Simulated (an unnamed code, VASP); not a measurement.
## MgSe: VASP beside the unnamed code

```
Mg Se
1.0
     0.00000    2.96893    2.96893
     2.96893    0.00000    2.96893
     2.96893    2.96893    0.00000
Mg Se
1 1
Direct
  0.00000 0.00000 0.00000
  0.25000 0.25000 0.25000
```

Alike in both runs: task single point; functional revPBE; k mesh 4 × 4 × 4; no spin polarisation.

```csv
,VASP,unnamed code
version,VASP 6.6.1,unnamed code
potentials or method,"VASP PAW PBE potentials, release 64 (Mg, Se), cutoff 600 eV","scalar-relativistic, plane waves, PAW"
occupations,"gaussian, width 0.01 eV",fixed
valence electrons in the cell,8,26
```

VASP gave:

* gap on the k mesh at the Fermi level (eV): 2.81
* least direct gap on the mesh (eV): 2.81
* pressure (GPa): 2.6

Q: Estimate the unnamed code's values.

A: gap on the k mesh at the Fermi level (eV): 2.82; least direct gap on the mesh (eV): 2.82; pressure (GPa): 2.7.

VASP's potentials were made for PBE, not for revPBE. VASP's potentials hold 8 valence electrons a cell and the unnamed code's 26, so a difference there can come from the potentials and not from the codes.

The k mesh is coarse, so the values compare programs but aren't converged.

How long it took:

- unnamed code: 3.6 s of wall time on 1 thread (processor not recorded), started by `dft run input.yaml --threads 1 --pin off --max-ram 1331MiB --backend cpu --events-out ev --progress --plain --runs-dir out`.

Each run was timed once on a host shared with other jobs, which can slow it. A time includes anything else that the run computed. The unnamed code was a development build. These times show the scale of the cost.
